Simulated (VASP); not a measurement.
# Ac2SeO2 (P-3m1) in VASP: a series of runs

Ac2SeO2 is run at these levels: PBE; tasks: single point.

All numbers are computed with VASP 6.6.1; they aren't measurements. Logs are shortened: lines on timing, memory, paths and dates and some standing lists are left out, and cuts for length are marked.

## Step 1: The cell of the first run

The structure is trigonal, space group P-3m1 (No. 164). The conventional cell has a = 4.455 Å, b = 4.455 Å, c = 7.589 Å, α = 90.00°, β = 90.00°, γ = 120.00°. Ac (site symmetry 3m) has 4 O at 2.66 Å and 3 Se at 3.34 Å within 3.5 Å. O (site symmetry 3m) has 4 Ac at 2.66 Å and 3 O at 3.24 Å within 3.5 Å. Within 4.5 Å of Se (site symmetry -3m) lie 6 Ac at 3.34 Å and 6 O at 3.81 Å and 6 Se at 4.46 Å.

## Step 2: Single point, PBE

INCAR reads:

```
PREC     = Accurate       # precision mode
ENCUT    = 520            # plane-wave cutoff, eV
EDIFF    = 1E-6           # SCF threshold, eV
ISMEAR   = 0              # smearing method
SIGMA    = 0.05           # smearing width, eV
LREAL    = F              # projectors in reciprocal space
LASPH    = T              # aspherical terms in the spheres
NELM     = 100            # most SCF steps
ALGO     = Normal         # electronic algorithm
ISIF     = 2              # what is computed and relaxed
LWAVE    = F              # write WAVECAR
LCHARG   = F              # write CHGCAR
GGA      = PE             # functional
NBANDS   = 28             # bands
```

KPOINTS reads:

```
regular mesh
0
Gamma
  6 6 4
```

POSCAR reads:

```
Ac2SeO2
1.0
    4.4554028119      0.0000000000      0.0000000000
   -2.2277014059      3.8584920192      0.0000000000
    0.0000000000      0.0000000000      7.5886287295
Ac O Se
2 2 1
Direct
    0.3333333333      0.6666666667      0.2800000000
    0.6666666667      0.3333333333      0.7200000000
    0.3333333333      0.6666666667      0.6300000000
    0.6666666667      0.3333333333      0.3700000000
    0.0000000000      0.0000000000      0.0000000000
```

Potentials or basis: VASP PAW PBE potentials, release 64 (Ac, O, Se).

Launch:

```
> cat potpaw_PBE.64/Ac/POTCAR potpaw_PBE.64/O/POTCAR potpaw_PBE.64/Se/POTCAR > POTCAR
> mpirun -np 1 vasp_std > vasp.out
```

OUTCAR:

```text
PREC = Accurate
   ENCUT = 520
   EDIFF = 1E-6
   ISMEAR = 0
   LREAL = F
   LASPH = T
   NELM = 100
   ISIF = 2
   GGA = PE

 ion  position               nearest neighbor table
   1  0.333  0.667  0.280-   3 2.66   4 2.66   4 2.66   4 2.66
   2  0.667  0.333  0.720-   4 2.66   3 2.66   3 2.66   3 2.66
   3  0.333  0.667  0.630-   1 2.66   2 2.66   2 2.66   2 2.66
   4  0.667  0.333  0.370-   2 2.66   1 2.66   1 2.66   1 2.66
   5  0.000  0.000  0.000-

  LATTYP: Found a hexagonal cell.
 ALAT       =     4.4554028119
 C/A-ratio  =     1.7032418953

  Lattice vectors:

 A1 = (   4.4554028119,   0.0000000000,   0.0000000000)
 A2 = (  -2.2277014059,   3.8584920192,   0.0000000000)
 A3 = (   0.0000000000,   0.0000000000,   7.5886287295)

Analysis of symmetry for initial positions (statically):
=====================================================================
 Subroutine PRICEL returns:
 Original cell was already a primitive cell.

 Routine SETGRP: Setting up the symmetry group for a
 hexagonal supercell.

 Subroutine GETGRP returns: Found 12 space group operations
 (whereof 12 operations were pure point group operations)
 out of a pool of 24 trial point group operations.

The static configuration has the point symmetry D_3d.

Analysis of symmetry for dynamics (positions and initial velocities):
=====================================================================
 Subroutine PRICEL returns:
 Original cell was already a primitive cell.

 Routine SETGRP: Setting up the symmetry group for a
 hexagonal supercell.

 Subroutine GETGRP returns: Found 12 space group operations
 (whereof 12 operations were pure point group operations)
 out of a pool of 24 trial point group operations.

The dynamic configuration has the point symmetry D_3d.

 Subroutine INISYM returns: Found 12 space group operations
 (whereof 12 operations are pure point group operations),
 and found     1 'primitive' translations

----------------------------------------------------------------------------------------

                                     Primitive cell

  volume of cell :     130.4571

  direct lattice vectors                    reciprocal lattice vectors
     4.455402812  0.000000000  0.000000000     0.224446597  0.129584303  0.000000000
    -2.227701406  3.858492019  0.000000000     0.000000000  0.259168607  0.000000000
     0.000000000  0.000000000  7.588628729     0.000000000  0.000000000  0.131776113

  length of vectors
     4.455402812  4.455402812  7.588628729     0.259168607  0.259168607  0.131776113

  position of ions in fractional coordinates (direct lattice)
     0.333333333  0.666666667  0.280000000
     0.666666667  0.333333333  0.720000000
     0.333333333  0.666666667  0.630000000
     0.666666667  0.333333333  0.370000000
     0.000000000  0.000000000  0.000000000

  ion indices of the primitive-cell ions
   primitive index   ion index
                 1           1
                 2           2
                 3           3
                 4           4
                 5           5

----------------------------------------------------------------------------------------

 KPOINTS: regular mesh

Automatic generation of k-mesh.
 Grid dimensions read from file:
 generate k-points for:    6    6    4

 Generating k-lattice:

  Cartesian coordinates                     Fractional coordinates (reciprocal lattice)
     0.037407766  0.021597384  0.000000000     0.166666667  0.000000000  0.000000000
     0.000000000  0.043194768  0.000000000     0.000000000  0.166666667  0.000000000
     0.000000000  0.000000000  0.032944028     0.000000000  0.000000000  0.250000000

  Length of vectors
     0.043194768  0.043194768  0.032944028

  Shift w.r.t. Gamma in fractional coordinates (k-lattice)
     0.000000000  0.000000000  0.000000000

 Subroutine IBZKPT returns following result:
 ===========================================

 Found     24 irreducible k-points:

 Following reciprocal coordinates:
            Coordinates               Weight
  0.000000  0.000000  0.000000      1.000000
  0.166667  0.000000  0.000000      6.000000
  0.333333  0.000000  0.000000      6.000000
  0.500000  0.000000  0.000000      3.000000
  0.166667  0.166667  0.000000      6.000000
  0.333333  0.166667  0.000000     12.000000
[... 16 lines left out ...]
  0.333333  0.166667  0.500000     12.000000
  0.333333  0.333333  0.500000      2.000000
   k-points           NKPTS =     24   k-points in BZ     NKDIM =     24   number of bands    NBANDS=     28
   number of dos      NEDOS =    301   number of ions     NIONS =      5
   total plane-waves  NPLWV =  72576
   dimension x,y,z NGX =    36 NGY =   36 NGZ =   56
   dimension x,y,z NGXF=    72 NGYF=   72 NGZF=  112
   ions per type =               2   2   1
   NGX,Y,Z   is equivalent  to a cutoff of  13.43, 13.43, 12.27 a.u.
   NGXF,Y,Z  is equivalent  to a cutoff of  26.87, 26.87, 24.54 a.u.
 SYSTEM =  unknown system
   PREC   = accura    normal or accurate (medium, high low for compatibility)
   ISTART =      0    job   : 0-new  1-cont  2-samecut
   ICHARG =      2    charge: 1-file 2-atom 10-const
   ISPIN  =      1    spin polarized calculation?
   LNONCOLLINEAR =      F non collinear calculations
   LSORBIT =      F    spin-orbit coupling
   LASPH  =      T    aspherical Exc in radial PAW
   ENCUT  =  520.0 eV  38.22 Ry    6.18 a.u.   8.28  8.28 14.11*2*pi/ulx,y,z
   NELM   =    100;   NELMIN=  2; NELMDL= -5     # of ELM steps
   EDIFF  = 0.1E-05   stopping-criterion for ELM
   LREAL  =      F    real-space projection
   EDIFFG = 0.1E-04   stopping-criterion for IOM
   NSW    =      0    number of steps for IOM
   IBRION =     -1    ionic relax: 0-MD 1-quasi-New 2-CG
   NFREE  =      0    steps in history (QN), initial steepest desc. (CG)
   ISIF   =      2    stress and relaxation
   ISYM   =      2    0-nonsym 1-usesym 2-fastsym
   POTIM  = 0.5000    time-step for ionic-motion
   TEBEG  =    0.0;   TEEND  =   0.0 temperature during run
   PSTRESS=    0.0 pullay stress
   NELECT =      40.0000    total number of electrons
   NUPDOWN=      -1.0000    fix difference up-down
   EMIN   =  10.00;   EMAX   =-10.00  energy-range for DOS
[... 5 lines left out ...]
     AMIX     =   0.40;   BMIX     =  1.00
     AMIX_MAG =   1.60;   BMIX_MAG =  1.00
  volume/ion in A,a.u.               =      26.09       176.07
  Fermi-wavevector in a.u.,A,eV,Ry     =   1.103923  2.086112 16.580692  1.218646
  Thomas-Fermi vector in A             =   2.240388
   LORBIT       =      0    0 simple, 1 ext, 2 COOP (PROOUT), +10 PAW based schemes
   GGA     = PE    functional components
   LHFCALC =     F    Hartree Fock is set to
   AEXX    =    0.0000 exact exchange contribution
   IVDW    =     0    specifies the selected vdW correction
   LEPSILON=     F    determine dielectric tensor
   LRPA    =     F    only Hartree local field effects (RPA)
 non-spin polarized calculation
 Gauss-broadening in eV      SIGMA  =   0.05
  energy-cutoff  :      520.00
  volume of cell :      130.46
 maximum number of plane-waves:      3532
 NGX is ok and might be reduce to    36
   NGX = 17   NGY = 17   NGZ = 29

 number of electron      40.0000004 magnetization

 Free energy of the ion-electron system (eV)
  ---------------------------------------------------
  ext. energy  EPLUGINS =         0.00000000
  ---------------------------------------------------
  free energy    TOTEN  =       -36.31632441 eV

  energy without entropy =      -36.31632441  energy(sigma->0) =      -36.31632441

 E-fermi :   3.5964     XC(G=0):  -9.2709

 val. band max:        3.2917009990   @ k =   0.0000   0.0000   0.5000
 cond. band min:       5.8250988270   @ k =   0.0000   0.0000   0.0000
 fundamental gap:      2.5333978280
 Fermi energy:         3.5963934718

 k-point     1 :       0.0000    0.0000    0.0000
  band No.  band energies     occupation
      1     -30.0405      2.00000
      2     -30.0080      2.00000
      3     -12.7684      2.00000
      4     -12.1704      2.00000
      5      -9.7052      2.00000
      6      -9.6710      2.00000
[... 20 lines left out ...]
     27       9.2919      0.00000
     28       9.3370      0.00000

 k-point     2 :       0.1667    0.0000    0.0000
  band No.  band energies     occupation
      1     -30.0337      2.00000
      2     -30.0051      2.00000
      3     -12.8193      2.00000
      4     -12.3458      2.00000
      5      -9.9904      2.00000
      6      -9.7142      2.00000
[... 20 lines left out ...]
     27       9.1526      0.00000
     28       9.6114      0.00000

 k-point     3 :       0.3333    0.0000    0.0000
  band No.  band energies     occupation
      1     -30.0191      2.00000
      2     -30.0004      2.00000
      3     -12.9162      2.00000
      4     -12.6620      2.00000
      5     -10.0292      2.00000
      6      -9.7940      2.00000
[... 20 lines left out ...]
     27       9.1920      0.00000
     28       9.8113      0.00000

 k-point     4 :       0.5000    0.0000    0.0000
  band No.  band energies     occupation
      1     -30.0103      2.00000
      2     -29.9996      2.00000
      3     -12.9477      2.00000
      4     -12.8229      2.00000
      5      -9.8590      2.00000
      6      -9.8317      2.00000
[... 578 lines left out ...]
     27       9.3931      0.00000
     28       9.5477      0.00000

 k-point    23 :       0.3333    0.1667    0.5000
  band No.  band energies     occupation
      1     -30.0095      2.00000
      2     -30.0004      2.00000
      3     -12.9517      2.00000
      4     -12.8147      2.00000
      5      -9.9304      2.00000
      6      -9.9064      2.00000
[... 20 lines left out ...]
     27       9.7802      0.00000
     28      10.0132      0.00000

 k-point    24 :       0.3333    0.3333    0.5000
  band No.  band energies     occupation
      1     -30.0025      2.00000
      2     -30.0025      2.00000
      3     -12.9191      2.00000
      4     -12.9191      2.00000
      5     -10.0440      2.00000
      6     -10.0319      2.00000
[... 20 lines left out ...]
     27       9.6462      0.00000
     28       9.8738      0.00000

------------------------ aborting loop because EDIFF is reached ----------------------------------------

  FORCE on cell =-STRESS in cart. coord.  units (eV):
  Direction    XX          YY          ZZ          XY          YZ          ZX
  --------------------------------------------------------------------------------------
  -------------------------------------------------------------------------------------
  Total       -7.2801230     -7.2801230     -6.3471088     -0.0000000      0.0000000      0.0000000
  in kB      -89.4090367    -89.4090367    -77.9504527     -0.0000000      0.0000000      0.0000000
  external PRESSURE =     -85.5895087 kB  Pullay stress =       0.0000000 kB

 VOLUME and BASIS-vectors are now :
 -----------------------------------------------------------------------------
  energy-cutoff  :      520.00
  volume of cell :      130.46
      direct lattice vectors                 reciprocal lattice vectors
     4.455402812  0.000000000  0.000000000     0.224446597  0.129584303  0.000000000
    -2.227701406  3.858492019  0.000000000     0.000000000  0.259168607  0.000000000
     0.000000000  0.000000000  7.588628729     0.000000000  0.000000000  0.131776113

 POSITION                                       TOTAL-FORCE (eV/Angst)
 -----------------------------------------------------------------------------------
     -0.00000      2.57233      2.12482         0.000000      0.000000      1.104034
      2.22770      1.28616      5.46381        -0.000000     -0.000000     -1.104034
     -0.00000      2.57233      4.78084         0.000000      0.000000     -0.200884
      2.22770      1.28616      2.80779        -0.000000     -0.000000      0.200884
      0.00000      0.00000      0.00000        -0.000000      0.000000      0.000000
 -----------------------------------------------------------------------------------
    total drift:                                0.000000      0.000000      0.000000

  FREE ENERGIE OF THE ION-ELECTRON SYSTEM (eV)
  ---------------------------------------------------
  free  energy   TOTEN  =       -36.3163244149 eV

  energy  without entropy=      -36.3163244149  energy(sigma->0) =      -36.31632441
```

Wall time 93 s (1 thread of Intel Xeon Platinum 8124M at 3.00GHz (Skylake/Cascade Lake), shared host); peak memory 0.32 GiB.

Results:

```yaml
Free_energy: -36.3163 eV
Pressure: -8.6 GPa
Largest_force: 1.104 eV/Å
Band_gap_on_the_k_mesh: 2.53 eV (least direct gap 2.61 eV)
```

Forces in eV/Å, atoms in the order of the input:
```
Ac   0.000  0.000  1.104
Ac   0.000  0.000 -1.104
O    0.000  0.000 -0.201
O    0.000  0.000  0.201
Se   0.000  0.000  0.000
```

Levels at points of the mesh, in eV from the valence-band top:
```csv
k point,band 18,band 19,band 20,band 21,band 22,band 23
"(0.00, 0.00, 0.00)",-0.15,-0.08,-0.08,2.53,3.82,4.49
"(0.50, 0.00, 0.00)",-0.80,-0.58,-0.42,3.14,4.59,5.23
"(0.00, 0.00, 0.50)",-1.01,0.00,0.00,3.49,4.01,4.61
"(0.50, 0.00, 0.50)",-0.88,-0.50,-0.32,3.74,3.94,5.22
```

Caveat: the cell stands under tension; spin-orbit coupling is left out, which moves the levels of the heavy elements; forces of over 1 eV/Å act on the atoms, so gaps and moduli don't describe the material at rest.

## Step 3: Single point, PBE

This run uses another cell than the first one, of 23.27 Å³/atom.

INCAR reads:

```
ALGO     = Normal         # electronic algorithm
EDIFF    = 1E-7           # SCF threshold, eV
ENCUT    = 520            # plane-wave cutoff, eV
GGA      = PE             # functional
ISIF     = 2              # what is computed and relaxed
ISMEAR   = 0              # smearing method
LASPH    = T              # aspherical terms in the spheres
LCHARG   = F              # write CHGCAR
LREAL    = F              # projectors in reciprocal space
LWAVE    = F              # write WAVECAR
NBANDS   = 28             # bands
NELM     = 100            # most SCF steps
PREC     = Accurate       # precision mode
SIGMA    = 0.05           # smearing width, eV
```

KPOINTS reads:

```
k-points
0
Gamma
  6 6 4
```

POSCAR reads:

```
Ac2SeO2
1.0
    4.2521785918      0.0000000000      0.0000000000
   -2.1260892959      3.6824946819      0.0000000000
    0.0000000000      0.0000000000      7.4320025219
Ac O Se
2 2 1
Direct
    0.3333333333      0.6666666667      0.2867731192
    0.6666666667      0.3333333333      0.7132268808
    0.3333333333      0.6666666667      0.6233994033
    0.6666666667      0.3333333333      0.3766005967
    0.0000000000      0.0000000000      0.0000000000
```

Potentials or basis: VASP PAW PBE potentials, release 64 (Ac, O, Se).

Launch:

```
> cat potpaw_PBE.64/Ac/POTCAR potpaw_PBE.64/O/POTCAR potpaw_PBE.64/Se/POTCAR > POTCAR
> mpirun -np 1 vasp_std > vasp.out
```

Run time: 1.7 min. Hardware: 1 thread of Intel Xeon Platinum 8124M at 3.00GHz (Skylake/Cascade Lake), shared host; peak memory 0.28 GiB.

Results (log left out):

| Property | Result |
| --- | --- |
| Free energy | -36.8121 eV |
| Pressure | 0.0 GPa |
| Largest force | 0.012 eV/Å |
| Band gap on the k mesh | 2.37 eV (least direct gap 2.47 eV) |

Forces in eV/Å, atoms in the order of the input:
```
Ac   0.000  0.000  0.004
Ac   0.000  0.000 -0.004
O    0.000  0.000  0.012
O    0.000  0.000 -0.012
Se   0.000  0.000  0.000
```

Levels at points of the mesh, in eV from the valence-band top:
```csv
k point,band 16,band 17,band 18,band 19,band 20,band 21,band 22,band 23,band 24,band 25
"(0.00, 0.00, 0.00)",-2.47,-2.34,-0.49,-0.10,-0.10,2.37,4.11,4.61,4.61,5.62
"(0.50, 0.00, 0.00)",-1.53,-1.44,-1.35,-0.91,-0.42,2.95,4.58,5.31,5.45,6.02
"(0.00, 0.00, 0.50)",-2.37,-1.63,-1.60,0.00,0.00,3.28,3.83,4.97,4.97,5.06
"(0.50, 0.00, 0.50)",-1.70,-1.42,-1.32,-0.61,-0.55,3.59,3.70,5.39,5.43,6.35
```

Caveat: spin-orbit coupling is left out, which moves the levels of the heavy elements. A k mesh can miss the band edges.

## Step 4: Single point, PBE

This run uses another cell than the first one, of 23.27 Å³/atom.

INCAR reads:

```
SYSTEM = Ac2SeO2
PREC = Accurate
ENCUT = 520
EDIFF = 1E-6
ISMEAR = 0
SIGMA = 0.05
LREAL = .FALSE.
LASPH = .TRUE.
NELM = 100
ALGO = Normal
ISIF = 2
LWAVE = .FALSE.
LCHARG = .FALSE.
GGA = PE
NBANDS = 28
```

KPOINTS reads:

```
Automatic mesh
0
G
  6 6 4
  0 0 0
```

POSCAR is that of step 3.

Launch:

```
> cat potpaw_PBE.64/Ac/POTCAR potpaw_PBE.64/O/POTCAR potpaw_PBE.64/Se/POTCAR > POTCAR
> mpirun -np 1 vasp_std > vasp.out
```

Wall time 84 s (1 thread of Intel Xeon Platinum 8124M at 3.00GHz (Skylake/Cascade Lake), shared host); peak memory 0.29 GiB.

It converged, with:

```
Free energy            : -36.8121 eV
Pressure               : 0.0 GPa
Largest force          : 0.012 eV/Å
Band gap on the k mesh : 2.37 eV (least direct gap 2.47 eV)
```

Forces on the atoms (eV/Å):
```
Ac   0.000  0.000  0.003
Ac   0.000  0.000 -0.003
O    0.000  0.000  0.012
O    0.000  0.000 -0.012
Se   0.000  0.000  0.000
```

Levels at points of the mesh, in eV from the valence-band top:
| k point | band 18 | band 19 | band 20 | band 21 | band 22 | band 23 |
| --- | --- | --- | --- | --- | --- | --- |
| (0.00, 0.00, 0.00) | -0.49 | -0.10 | -0.10 | 2.37 | 4.11 | 4.61 |
| (0.50, 0.00, 0.00) | -1.35 | -0.91 | -0.42 | 2.95 | 4.58 | 5.31 |
| (0.00, 0.00, 0.50) | -1.60 | 0.00 | 0.00 | 3.28 | 3.83 | 4.97 |
| (0.50, 0.00, 0.50) | -1.32 | -0.61 | -0.55 | 3.59 | 3.70 | 5.39 |

Caveat: spin-orbit coupling is left out, which moves the levels of the heavy elements.
